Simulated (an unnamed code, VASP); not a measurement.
Two plane-wave programs on Co

```
Co
1.0
     2.50740    0.00000    0.00000
     1.25370    2.17147    0.00000
     0.00000    0.00000    8.13980
Co
4
Direct
  0.66667 0.66667 0.12500
  0.66667 0.66667 0.62500
  0.33333 0.33333 0.37500
  0.33333 0.33333 0.87500
```

Alike in both runs: task single point; functional PBE; k mesh 14 × 14 × 4; occupations fermi-dirac, width 0.08 eV; collinear spin.

```csv
,VASP,unnamed code
version,VASP 6.6.1,unnamed code
potentials or method,"VASP PAW PBE potentials, release 64 (Co)","PAW with the unnamed code's default frozen-core files, scalar-relativistic"
plane-wave cutoff (eV),520,420
valence electrons in the cell,36,68
```

```csv
,VASP,unnamed code,unnamed code less VASP
pressure (GPa),-4.7,-4.0,+0.69
"traceless stress, the component that is largest in VASP (GPa)",-0.77,-0.71,+0.060
net moment per atom (μB),1.61,1.62,+0.015
size of the moment on the site where the two differ most (μB),1.63,1.70,+0.068
```

Site moments also hang on the region over which each program counts them. The functional is the same, so the differences come from potentials, cutoffs and numerics. VASP's potentials hold 36 valence electrons a cell and the unnamed code's 68, so a difference there can come from the potentials and not from the codes.

How long it took:

- unnamed code: 14 s of wall time on 2 threads of an Arm Neoverse V2, started by `dft run input.yaml --threads 2 --pin off --max-ram 6144MiB --backend cpu --events-out ev --progress --plain --runs-dir out`.

Each run was timed once on a shared host, so it is rough. A run may also have computed things that aren't shown. The unnamed code was a development build.
